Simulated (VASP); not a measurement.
A run of VASP 6.6.1 is set up as follows.

File INCAR:

```
SYSTEM = MgO
PREC = Accurate ; ENCUT = 840
EDIFF = 1E-6 ; ISMEAR = -5
SIGMA = 0.1 ; LREAL = .False.
LASPH = .True. ; NELM = 120
ALGO = Normal ; ISIF = 2
LWAVE = .False. ; LCHARG = .False.
GGA = PE ; NBANDS = 15
GGA_COMPAT = .False.
```

File KPOINTS:

```
regular mesh
0
Gamma
  8 8 8
  0 0 0
```

Contents of POSCAR:

```
MgO
1.0
    0.0000000000      2.1110000000      2.1110000000
    2.1110000000      0.0000000000      2.1110000000
    2.1110000000      2.1110000000      0.0000000000
Mg O
1 1
Direct
    0.0000000000      0.0000000000      0.0000000000
    0.5000000000      0.5000000000      0.5000000000
```

Potentials or basis: VASP PAW PBE potentials, release 64 (Mg_sv, O).

Command:

```console
$ cat potpaw_PBE.64/Mg_sv/POTCAR potpaw_PBE.64/O/POTCAR > POTCAR
$ mpirun -np 1 vasp_std > vasp.out
```

(1) Estimate the band gap on the k mesh.

(2) Estimate the pressure.

Results:

(1) 4.67 eV.

(2) 3.6 GPa.

Caveat: the cell stands under pressure.

Cost: the PBE single point behind this (2 atoms in its input) needed 12 s of wall time on one MPI rank of Intel Xeon Platinum 8259CL (Skylake/Cascade Lake). The host was shared, so the time is rough.
